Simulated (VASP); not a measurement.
# SiO2 (P4_2/mnm) in VASP: a series of runs

SiO2 is run at these levels: RPBE, r2SCAN+D4, LDA, PBE+D3(BJ); tasks: single point, relaxation of cell and atoms.

All numbers are computed with VASP 6.6.1; they aren't measurements. Logs are shortened: lines on timing, memory, paths and dates and some standing lists are left out, and cuts for length are marked.

## (1) The cell of the first run

Symmetry: P4_2/mnm, No. 136, tetragonal system. Conventional cell: a = 4.274 Å, b = 4.274 Å, c = 2.700 Å, α = 90.00°, β = 90.00°, γ = 90.00°. Si (site symmetry mmm) has 6 O at 1.78 to 1.86 Å within 2.4 Å. Within 2.4 Å of O (site symmetry m2m) lie 3 Si at 1.78 to 1.86 Å and 1 O at 2.32 Å.

## (2) Single point, RPBE

INCAR reads:

```
SYSTEM = SiO2
PREC = Accurate
ENCUT = 520
EDIFF = 1E-6
ISMEAR = 0
SIGMA = 0.01
LREAL = .False.
LASPH = .True.
NELM = 100
ALGO = Normal
ISIF = 2
LWAVE = .False.
LCHARG = .False.
GGA = RP
NBANDS = 25
```

KPOINTS reads:

```
regular mesh
0
Gamma
  6 6 8
  0 0 0
```

POSCAR reads:

```
SiO2
1.0
    4.2737895782      0.0000000000      0.0000000000
    0.0000000000      4.2737895782      0.0000000000
    0.0000000000      0.0000000000      2.6995546282
Si O
2 4
Direct
    0.0000000000      0.0000000000      0.0000000000
    0.5000000000      0.5000000000      0.5000000000
    0.3077756446      0.3077756446      0.0000000000
    0.1922243554      0.8077756446      0.5000000000
    0.6922243554      0.6922243554      0.0000000000
    0.8077756446      0.1922243554      0.5000000000
```

Potentials or basis: VASP PAW PBE potentials, release 64 (Si, O).

Run with:

```console
> cat potpaw_PBE.64/Si/POTCAR potpaw_PBE.64/O/POTCAR > POTCAR
> mpirun -np 1 vasp_std > vasp.out
```

OUTCAR:

```text
SYSTEM = SiO2
   PREC = Accurate
   ENCUT = 520
   EDIFF = 1E-6
   ISMEAR = 0
   LREAL = .False.
   LASPH = .True.
   NELM = 100
   ISIF = 2
   GGA = RP

 ion  position               nearest neighbor table
   1  0.000  0.000  0.000-   4 1.78   6 1.78   4 1.78   6 1.78   5 1.86   3 1.86
   2  0.500  0.500  0.500-   3 1.78   5 1.78   3 1.78   5 1.78   4 1.86   6 1.86
   3  0.308  0.308  0.000-   2 1.78   2 1.78   1 1.86
   4  0.192  0.808  0.500-   1 1.78   1 1.78   2 1.86
   5  0.692  0.692  0.000-   2 1.78   2 1.78   1 1.86
   6  0.808  0.192  0.500-   1 1.78   1 1.78   2 1.86

  LATTYP: Found a simple tetragonal cell.
 ALAT       =     4.2737895782
 C/A-ratio  =     0.6316536130

  Lattice vectors:

 A1 = (   4.2737895782,   0.0000000000,   0.0000000000)
 A2 = (   0.0000000000,   4.2737895782,   0.0000000000)
 A3 = (   0.0000000000,   0.0000000000,   2.6995546282)

Analysis of symmetry for initial positions (statically):
=====================================================================
 Subroutine PRICEL returns:
 Original cell was already a primitive cell.

 Routine SETGRP: Setting up the symmetry group for a
 simple tetragonal supercell.

 Subroutine GETGRP returns: Found 16 space group operations
 (whereof  8 operations were pure point group operations)
 out of a pool of 16 trial point group operations.

The static configuration has the point symmetry D_2h.
 The point group associated with its full space group is D_4h.

Analysis of symmetry for dynamics (positions and initial velocities):
=====================================================================
 Subroutine PRICEL returns:
 Original cell was already a primitive cell.

 Routine SETGRP: Setting up the symmetry group for a
 simple tetragonal supercell.

 Subroutine GETGRP returns: Found 16 space group operations
 (whereof  8 operations were pure point group operations)
 out of a pool of 16 trial point group operations.

The dynamic configuration has the point symmetry D_2h.
 The point group associated with its full space group is D_4h.

 Subroutine INISYM returns: Found 16 space group operations
 (whereof  8 operations are pure point group operations),
 and found     1 'primitive' translations

----------------------------------------------------------------------------------------

                                     Primitive cell

  volume of cell :      49.3081

  direct lattice vectors                    reciprocal lattice vectors
     4.273789578  0.000000000  0.000000000     0.233984379  0.000000000  0.000000000
     0.000000000  4.273789578  0.000000000     0.000000000  0.233984379  0.000000000
     0.000000000  0.000000000  2.699554628     0.000000000  0.000000000  0.370431474

  length of vectors
     4.273789578  4.273789578  2.699554628     0.233984379  0.233984379  0.370431474

  position of ions in fractional coordinates (direct lattice)
     0.000000000  0.000000000  0.000000000
     0.500000000  0.500000000  0.500000000
     0.307775645  0.307775645  0.000000000
     0.192224355  0.807775645  0.500000000
     0.692224355  0.692224355  0.000000000
     0.807775645  0.192224355  0.500000000

  ion indices of the primitive-cell ions
   primitive index   ion index
                 1           1
                 2           2
                 3           3
                 4           4
                 5           5
                 6           6

----------------------------------------------------------------------------------------

 KPOINTS: regular mesh

Automatic generation of k-mesh.
 Grid dimensions read from file:
 generate k-points for:    6    6    8

 Generating k-lattice:

  Cartesian coordinates                     Fractional coordinates (reciprocal lattice)
     0.038997396  0.000000000  0.000000000     0.166666667  0.000000000  0.000000000
     0.000000000  0.038997396  0.000000000     0.000000000  0.166666667  0.000000000
     0.000000000  0.000000000  0.046303934     0.000000000  0.000000000  0.125000000

  Length of vectors
     0.038997396  0.038997396  0.046303934

  Shift w.r.t. Gamma in fractional coordinates (k-lattice)
     0.000000000  0.000000000  0.000000000

 Subroutine IBZKPT returns following result:
 ===========================================

 Found     50 irreducible k-points:

 Following reciprocal coordinates:
            Coordinates               Weight
  0.000000  0.000000  0.000000      1.000000
  0.166667  0.000000  0.000000      4.000000
  0.333333  0.000000  0.000000      4.000000
  0.500000  0.000000  0.000000      2.000000
  0.166667  0.166667  0.000000      4.000000
  0.333333  0.166667  0.000000      8.000000
[... 16 lines left out ...]
  0.333333  0.000000  0.250000      8.000000
  0.500000  0.000000  0.250000      4.000000
 [... further k-points ...]
   k-points           NKPTS =     50   k-points in BZ     NKDIM =     50   number of bands    NBANDS=     25
   number of dos      NEDOS =    301   number of ions     NIONS =      6
   total plane-waves  NPLWV =  20480
   dimension x,y,z NGX =    32 NGY =   32 NGZ =   20
   dimension x,y,z NGXF=    64 NGYF=   64 NGZF=   40
   ions per type =               2   4
   NGX,Y,Z   is equivalent  to a cutoff of  12.45, 12.45, 12.32 a.u.
   NGXF,Y,Z  is equivalent  to a cutoff of  24.90, 24.90, 24.63 a.u.
 SYSTEM =  SiO2
   PREC   = accura    normal or accurate (medium, high low for compatibility)
   ISTART =      0    job   : 0-new  1-cont  2-samecut
   ICHARG =      2    charge: 1-file 2-atom 10-const
   ISPIN  =      1    spin polarized calculation?
   LNONCOLLINEAR =      F non collinear calculations
   LSORBIT =      F    spin-orbit coupling
   LASPH  =      T    aspherical Exc in radial PAW
   ENCUT  =  520.0 eV  38.22 Ry    6.18 a.u.   7.95  7.95  5.02*2*pi/ulx,y,z
   NELM   =    100;   NELMIN=  2; NELMDL= -5     # of ELM steps
   EDIFF  = 0.1E-05   stopping-criterion for ELM
   LREAL  =      F    real-space projection
   EDIFFG = 0.1E-04   stopping-criterion for IOM
   NSW    =      0    number of steps for IOM
   IBRION =     -1    ionic relax: 0-MD 1-quasi-New 2-CG
   NFREE  =      0    steps in history (QN), initial steepest desc. (CG)
   ISIF   =      2    stress and relaxation
   ISYM   =      2    0-nonsym 1-usesym 2-fastsym
   POTIM  = 0.5000    time-step for ionic-motion
   TEBEG  =    0.0;   TEEND  =   0.0 temperature during run
   PSTRESS=    0.0 pullay stress
   NELECT =      32.0000    total number of electrons
   NUPDOWN=      -1.0000    fix difference up-down
   EMIN   =  10.00;   EMAX   =-10.00  energy-range for DOS
   EFERMI =   0.00;   METHOD = LEGACY
   ISMEAR =     0;   SIGMA  =   0.01  broadening in eV -4-tet -1-fermi 0-gaus
   EFERMI_NEDOS =   21; number of points for ismear=-14 and -15
   IALGO  =     38    algorithm
   IMIX   =      4    mixing-type and parameters
     AMIX     =   0.40;   BMIX     =  1.00
     AMIX_MAG =   1.60;   BMIX_MAG =  1.00
  volume/ion in A,a.u.               =       8.22        55.46
  Fermi-wavevector in a.u.,A,eV,Ry     =   1.417377  2.678454 27.333524  2.008957
  Thomas-Fermi vector in A             =   2.538613
   LORBIT       =      0    0 simple, 1 ext, 2 COOP (PROOUT), +10 PAW based schemes
   GGA     = RP    functional components
   LHFCALC =     F    Hartree Fock is set to
   AEXX    =    0.0000 exact exchange contribution
   IVDW    =     0    specifies the selected vdW correction
   LEPSILON=     F    determine dielectric tensor
   LRPA    =     F    only Hartree local field effects (RPA)
 non-spin polarized calculation
 Gauss-broadening in eV      SIGMA  =   0.01
  energy-cutoff  :      520.00
  volume of cell :       49.31
 maximum number of plane-waves:      1348
 NGX is ok and might be reduce to    32

 number of electron      31.9999997 magnetization

 Free energy of the ion-electron system (eV)
  ---------------------------------------------------
  ext. energy  EPLUGINS =         0.00000000
  ---------------------------------------------------
  free energy    TOTEN  =       -43.88045742 eV

  energy without entropy =      -43.88045742  energy(sigma->0) =      -43.88045742

 E-fermi :   7.6142     XC(G=0): -11.7753

 val. band max:        7.5482062956   @ k =   0.0000   0.0000   0.0000
 cond. band min:      12.3490087186   @ k =   0.0000   0.0000   0.0000
 fundamental gap:      4.8008024230
 Fermi energy:         7.6141587546

 k-point     1 :       0.0000    0.0000    0.0000
  band No.  band energies     occupation
      1     -14.4962      2.00000
      2     -11.1733      2.00000
      3     -11.1733      2.00000
      4     -11.0756      2.00000
      5      -2.8573      2.00000
      6       1.4646      2.00000
[... 17 lines left out ...]
     24      20.9955      0.00000
     25      22.8445      0.00000

 k-point     2 :       0.1667    0.0000    0.0000
  band No.  band energies     occupation
      1     -14.3633      2.00000
      2     -11.8090      2.00000
      3     -11.1100      2.00000
      4     -10.7085      2.00000
      5      -2.6651      2.00000
      6       0.7312      2.00000
[... 17 lines left out ...]
     24      20.5539      0.00000
     25      22.6846      0.00000

 k-point     3 :       0.3333    0.0000    0.0000
  band No.  band energies     occupation
      1     -13.9752      2.00000
      2     -12.6076      2.00000
      3     -10.9415      2.00000
      4     -10.6107      2.00000
      5      -2.1353      2.00000
      6      -0.3576      2.00000
[... 17 lines left out ...]
     24      21.0684      0.00000
     25      22.2404      0.00000

 k-point     4 :       0.5000    0.0000    0.0000
  band No.  band energies     occupation
      1     -13.3674      2.00000
      2     -13.3674      2.00000
      3     -10.7361      2.00000
      4     -10.7361      2.00000
      5      -1.3460      2.00000
      6      -1.3460      2.00000
[... 17 lines left out ...]
     24      20.8781      0.00000
     25      22.0665      0.00000

 k-point     5 :       0.1667    0.1667    0.0000
  band No.  band energies     occupation
      1     -14.2341      2.00000
      2     -11.9897      2.00000
      3     -11.2481      2.00000
      4     -10.6119      2.00000
      5      -2.4534      2.00000
      6       0.6169      2.00000
[... 17 lines left out ...]
     24      20.3738      0.00000
     25      22.6899      0.00000

 k-point     6 :       0.3333    0.1667    0.0000
  band No.  band energies     occupation
      1     -13.8593      2.00000
      2     -12.5877      2.00000
      3     -11.1523      2.00000
      4     -10.6679      2.00000
      5      -1.8853      2.00000
      6      -0.1625      2.00000
[... 17 lines left out ...]
     24      20.9367      0.00000
     25      22.2818      0.00000
[... 393 lines left out ...]
 k-point    21 :       0.0000    0.0000    0.2500
  band No.  band energies     occupation
      1     -13.7420      2.00000
      2     -11.0548      2.00000
      3     -10.8240      2.00000
      4     -10.8240      2.00000
      5      -2.6253      2.00000
      6       1.1056      2.00000
[... 17 lines left out ...]
     24      21.1684      0.00000
     25      21.4767      0.00000

 k-point    22 :       0.1667    0.0000    0.2500
  band No.  band energies     occupation
      1     -13.6220      2.00000
      2     -11.4650      2.00000
      3     -10.7861      2.00000
      4     -10.6257      2.00000
      5      -2.3729      2.00000
      6       0.6641      2.00000
[... 17 lines left out ...]
     24      20.9787      0.00000
     25      21.5737      0.00000

 k-point    23 :       0.3333    0.0000    0.2500
  band No.  band energies     occupation
      1     -13.2749      2.00000
      2     -12.0991      2.00000
      3     -10.6894      2.00000
      4     -10.5380      2.00000
      5      -1.6985      2.00000
      6       0.1204      2.00000
[... 17 lines left out ...]
     24      20.3181      0.00000
     25      21.1756      0.00000

 k-point    24 :       0.5000    0.0000    0.2500
  band No.  band energies     occupation
      1     -12.7417      2.00000
      2     -12.7417      2.00000
      3     -10.5833      2.00000
      4     -10.5833      2.00000
      5      -0.7860      2.00000
      6      -0.7860      2.00000
[... 17 lines left out ...]
     24      20.3428      0.00000
     25      21.1307      0.00000

 [... further k-points ...]

------------------------ aborting loop because EDIFF is reached ----------------------------------------

  FORCE on cell =-STRESS in cart. coord.  units (eV):
  Direction    XX          YY          ZZ          XY          YZ          ZX
  --------------------------------------------------------------------------------------
  -------------------------------------------------------------------------------------
  Total       -0.2155335     -0.2155335     -0.1082651     -0.0000000      0.0000000      0.0000000
  in kB       -7.0033670     -7.0033670     -3.5178784     -0.0000000      0.0000000      0.0000000
  external PRESSURE =      -5.8415375 kB  Pullay stress =       0.0000000 kB

 VOLUME and BASIS-vectors are now :
 -----------------------------------------------------------------------------
  energy-cutoff  :      520.00
  volume of cell :       49.31
      direct lattice vectors                 reciprocal lattice vectors
     4.273789578  0.000000000  0.000000000     0.233984379  0.000000000  0.000000000
     0.000000000  4.273789578  0.000000000     0.000000000  0.233984379  0.000000000
     0.000000000  0.000000000  2.699554628     0.000000000  0.000000000  0.370431474

 POSITION                                       TOTAL-FORCE (eV/Angst)
 -----------------------------------------------------------------------------------
      0.00000      0.00000      0.00000         0.000000     -0.000000      0.000000
      2.13689      2.13689      1.34978         0.000000     -0.000000      0.000000
      1.31537      1.31537      0.00000        -0.003577     -0.003577     -0.000000
      0.82153      3.45226      1.34978         0.003577     -0.003577     -0.000000
      2.95842      2.95842      0.00000         0.003577      0.003577      0.000000
      3.45226      0.82153      1.34978        -0.003577      0.003577      0.000000
 -----------------------------------------------------------------------------------
    total drift:                                0.000000      0.000000     -0.000000

  FREE ENERGIE OF THE ION-ELECTRON SYSTEM (eV)
  ---------------------------------------------------
  free  energy   TOTEN  =       -43.8804574248 eV

  energy  without entropy=      -43.8804574248  energy(sigma->0) =      -43.88045742
```

It took 23 s on 1 thread of AMD EPYC 9R45 (Zen 5), shared host; peak memory 0.15 GiB.

What came out:

* Free energy: -43.8805 eV
* Pressure: -0.6 GPa
* Largest force: 0.005 eV/Å
* Band gap on the k mesh: 4.80 eV

Forces on the atoms (eV/Å):
```
Si   0.000  0.000  0.000
Si   0.000  0.000  0.000
O   -0.004 -0.004  0.000
O    0.004 -0.004  0.000
O    0.004  0.004  0.000
O   -0.004  0.004  0.000
```

Caveat: the PAW data sets were made with another functional, which shifts forces and pressure a little. A k mesh can miss the band edges.

## (3) Single point, r2SCAN+D4

This run uses another cell than the first one, of 7.74 Å³/atom.

POSCAR reads:

```
SiO2
1.0
    4.1749203772      0.0000000000      0.0000000000
    0.0000000000      4.1749203772      0.0000000000
    0.0000000000      0.0000000000      2.6654102776
Si O
2 4
Direct
    0.0000000000      0.0000000000      0.0000000000
    0.5000000000      0.5000000000      0.5000000000
    0.3058803204      0.3058803204      0.0000000000
    0.1941196796      0.8058803204      0.5000000000
    0.6941196796      0.6941196796      0.0000000000
    0.8058803204      0.1941196796      0.5000000000
```

INCAR.step1 reads:

```
SYSTEM = SiO2
  PREC = Accurate
  ENCUT = 520
  ISMEAR = 0
  SIGMA = 0.01
  LREAL = .False.
  LASPH = .True.
  NELM = 80
  NBANDS = 25
  GGA = PE
  ALGO = Normal
  EDIFF = 1E-4
  LWAVE = .True.
  LCHARG = .False.
```

INCAR.step2 reads:

```
SYSTEM = SiO2
  PREC = Accurate
  ENCUT = 520
  EDIFF = 1E-7
  ISMEAR = 0
  SIGMA = 0.01
  LREAL = .False.
  LASPH = .True.
  NELM = 80
  ALGO = Normal
  ISIF = 2
  LWAVE = .False.
  LCHARG = .False.
  METAGGA = R2SCAN
  LMIXTAU = .True.
  IVDW = 13
  VDW_S6 = 1.0
  VDW_S8 = 0.6018749
  VDW_A1 = 0.51559235
  VDW_A2 = 5.77342911
  NBANDS = 25
  ISTART = 1
```

KPOINTS reads:

```
Automatic mesh
0
Gamma
  6 6 8
  0 0 0
```

Potentials or basis: VASP PAW PBE potentials, release 64 (Si, O).

Run with:

```console
> cat potpaw_PBE.64/Si/POTCAR potpaw_PBE.64/O/POTCAR > POTCAR
> cp INCAR.step1 INCAR
> mpirun -np 1 vasp_std > vasp.out
> cp INCAR.step2 INCAR
> mpirun -np 1 vasp_std > vasp.out
```

It took 95 s on 1 thread of AMD EPYC 9R45 (Zen 5), shared host; peak memory 0.15 GiB.

The run converged. Its results:

```
Free energy                : -59.4233 eV
Pressure                   : 0.4 GPa
Largest force              : 0.027 eV/Å
Band gap on the k mesh     : 6.61 eV
Dispersion energy per atom : -0.107 eV
```

Forces in eV/Å, atoms in the order of the input:
```
Si   0.000  0.000  0.000
Si   0.000  0.000  0.000
O   -0.019 -0.019  0.000
O    0.019 -0.019  0.000
O    0.019  0.019  0.000
O   -0.019  0.019  0.000
```

Stress tensor (GPa, compression positive):
```
0.11 0.00 0.00
0.00 0.11 0.00
0.00 0.00 1.05
```

Levels at points of the mesh, in eV from the valence-band top:
```
           k point  band 14  band 15  band 16  band 17  band 18  band 19
(0.00, 0.00, 0.00)    -0.89    -0.89     0.00     6.61     7.65     9.50
(0.50, 0.00, 0.00)    -2.73    -1.08    -1.08     8.77     8.77    10.08
(0.50, 0.50, 0.00)    -2.71    -2.34    -2.34     8.47     8.47    11.10
(0.00, 0.00, 0.50)    -3.14    -2.73    -2.73    10.22    10.22    13.80
(0.50, 0.00, 0.50)    -2.32    -1.82    -1.82     9.87     9.87    10.96
(0.50, 0.50, 0.50)    -1.79    -1.62    -1.62     8.22     8.22    12.06
```

Caveat: the PAW data sets were made with another functional, which shifts forces and pressure a little. A k mesh can miss the band edges.

(Continued in part 2 of 2.)
